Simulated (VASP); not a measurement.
# Ta (Im-3m) in VASP: settings compared, part 2 of 2

VASP 6.6.1.

### Step 5. Relaxation of cell and atoms, r2SCAN+rVV10

The input, POSCAR:

```
Ta
1.0
   -1.6512800000      1.6512800000      1.6512800000
    1.6512800000     -1.6512800000      1.6512800000
    1.6512800000      1.6512800000     -1.6512800000
Ta
1
Direct
    0.0000000000      0.0000000000      0.0000000000
```

The input, INCAR.step1:

```
ALGO = Normal
EDIFF = 1E-5
EDIFFG = -0.005
ENCUT = 550
GGA = PE
GGA_COMPAT = False
IBRION = 2
ISIF = 3
ISMEAR = -1
LASPH = True
LCHARG = False
LREAL = False
LWAVE = True
NELM = 120
NELMIN = 4
NSW = 100
PREC = Accurate
SIGMA = 0.1
```

The input, INCAR.step2:

```
ALGO = Normal
BPARAM = 11.95
CPARAM = 0.0093
EDIFF = 1E-7
EDIFFG = -0.02
ENCUT = 550
GGA_COMPAT = False
IBRION = 2
ISIF = 3
ISMEAR = -1
ISTART = 1
IVDW_NL = 2
LASPH = True
LCHARG = False
LMIXTAU = True
LREAL = False
LUSE_VDW = True
LWAVE = False
METAGGA = R2SCAN
NELM = 120
NELMIN = 4
NSW = 80
PREC = Accurate
SIGMA = 0.1
```

The input, KPOINTS:

```
k-points
0
Gamma
  12 12 12
```

Potentials or basis: VASP PAW PBE potentials, release 64 (Ta_pv).

Command:

```
$ cat potpaw_PBE.64/Ta_pv/POTCAR > POTCAR
$ cp INCAR.step1 INCAR
$ mpirun -np 1 vasp_std > vasp.out
$ cp INCAR.step2 INCAR
$ mpirun -np 1 vasp_std > vasp.out
```

OUTCAR:

```text
BPARAM = 11.95
   EDIFF = 1E-7
   EDIFFG = -0.02
   ENCUT = 550
   IBRION = 2
   ISIF = 3
   ISMEAR = -1
   ISTART = 1
   IVDW_NL = 2
   LASPH = True
   LREAL = False
   METAGGA = R2SCAN
   NELM = 120
   NELMIN = 4
   NSW = 80
   PREC = Accurate

 ion  position               nearest neighbor table
   1  0.000  0.000  0.000-

  LATTYP: Found a body centered cubic cell.
 ALAT       =     3.3025600000

  Lattice vectors:

 A1 = (  -1.6512800000,   1.6512800000,   1.6512800000)
 A2 = (   1.6512800000,  -1.6512800000,   1.6512800000)
 A3 = (   1.6512800000,   1.6512800000,  -1.6512800000)

Analysis of symmetry for initial positions (statically):
=====================================================================
 Subroutine PRICEL returns:
 Original cell was already a primitive cell.

 Routine SETGRP: Setting up the symmetry group for a
 body centered cubic supercell.

 Subroutine GETGRP returns: Found 48 space group operations
 (whereof 48 operations were pure point group operations)
[... 169 lines left out ...]
 fundamental gap:      0.0370123470
 Fermi energy:         5.3041638970

 k-point     1 :       0.0000    0.0000    0.0000
  band No.  band energies     occupation
      1     -28.8807      2.00000
      2     -28.8807      2.00000
      3     -28.8807      2.00000
      4      -3.0278      2.00000
      5       6.1624      0.00037
      6       6.1624      0.00037
      7       6.1624      0.00037
      8       9.6542      0.00000
      9       9.6542      0.00000
[... 265 lines left out ...]
 k-point    24 :       0.4167    0.0833    0.0833
  band No.  band energies     occupation
      1     -30.0373      2.00000
      2     -29.3349      2.00000
      3     -28.9716      2.00000
      4       1.3940      2.00000
      5       3.6507      2.00000
      6       6.0915      0.00076
      7       9.7897      0.00000
      8      10.6388      0.00000
      9      14.4193      0.00000

 [... further k-points ...]

------------------------ aborting loop because EDIFF is reached ----------------------------------------

  FORCE on cell =-STRESS in cart. coord.  units (eV):
  Direction    XX          YY          ZZ          XY          YZ          ZX
  --------------------------------------------------------------------------------------
  -------------------------------------------------------------------------------------
  Total        0.0083864      0.0083864      0.0083864      0.0000000     -0.0000000      0.0000000
  in kB        0.7460427      0.7460427      0.7460427      0.0000000     -0.0000000      0.0000000
  external PRESSURE =       0.7460427 kB  Pullay stress =       0.0000000 kB

 VOLUME and BASIS-vectors are now :
 -----------------------------------------------------------------------------
  energy-cutoff  :      550.00
  volume of cell :       18.01
      direct lattice vectors                 reciprocal lattice vectors
    -1.651280000  1.651280000  1.651280000     0.000000000  0.302795407  0.302795407
     1.651280000 -1.651280000  1.651280000     0.302795407  0.000000000  0.302795407
     1.651280000  1.651280000 -1.651280000     0.302795407  0.302795407  0.000000000

 POSITION                                       TOTAL-FORCE (eV/Angst)
 -----------------------------------------------------------------------------------
      0.00000      0.00000      0.00000         0.000000      0.000000     -0.000000
 -----------------------------------------------------------------------------------
    total drift:                                0.000000      0.000000     -0.000000

  FREE ENERGIE OF THE ION-ELECTRON SYSTEM (eV)
  ---------------------------------------------------
  free  energy   TOTEN  =       -48.4232456230 eV

  energy  without entropy=      -48.3744636552  energy(sigma->0) =      -48.39885464

 reached required accuracy - stopping structural energy minimisation
```

It took 1.9 min on 1 thread of Intel Xeon 8259CL, shared host; peak memory 0.22 GiB.

Results:

- Free energy: -48.4232 eV
- Pressure after relaxing: 0.1 GPa
- Band gap on the k mesh: zero (an odd number of electrons rules out a gap without spin polarisation)

Final structure:
```yaml
crystal:
  lattice:
    - [-1.65128, 1.65128, 1.65128]
    - [1.65128, -1.65128, 1.65128]
    - [1.65128, 1.65128, -1.65128]
  atoms:
    - { symbol: Ta, position: [0.00000, 0.00000, 0.00000] }
```

Levels at points of the mesh, in eV from the Fermi level:
| k point | band 3 | band 4 | band 5 | band 6 | band 7 | band 8 | band 9 |
| --- | --- | --- | --- | --- | --- | --- | --- |
| (0.00, 0.00, 0.00) | -34.18 | -8.33 | 0.86 | 0.86 | 0.86 | 4.35 | 4.35 |
| (0.50, 0.00, 0.00) | -34.19 | -4.55 | -1.56 | 1.47 | 4.22 | 5.29 | 8.12 |
| (0.50, 0.50, 0.50) | -35.04 | -3.94 | -3.94 | 7.14 | 7.14 | 7.14 | 9.02 |

Caveat: the PAW data sets were made with another functional, which shifts forces and pressure a little; spin-orbit coupling is left out, which moves the levels of the heavy elements.

### Step 6. Summary

| level | cutoff (eV) | gap on the mesh (eV) | pressure (GPa) | relaxed volume (Å³/atom) |
| --- | --- | --- | --- | --- |
| revPBE+D3(BJ) | 500 | none | -0.1 | 17.54 |
| PBE+D3(BJ) | 500 | none | 0.0 | 17.73 |
| r2SCAN | 550 | none | 0.0 | 18.12 |
| r2SCAN+rVV10 | 550 | none | 0.1 | 18.01 |

Alike in all rows: task relaxation of cell and atoms; potentials or basis VASP PAW PBE potentials, release 64 (Ta_pv); no spin polarisation; cell relaxed; k mesh 12 × 12 × 12; smearing fermi-dirac 0.1 eV.

Caveats: spin-orbit coupling is left out, which moves the levels of the heavy elements; the PAW data sets were made with another functional, which shifts forces and pressure a little (at least some runs); the dispersion term is far too large for a dense solid, which distorts pressure and volume (at least some runs).

Total energies depend on the potentials used, so only differences within one code and one set of settings carry meaning.

The gap in the log of VASP goes by the Fermi energy; the results here count the filled bands.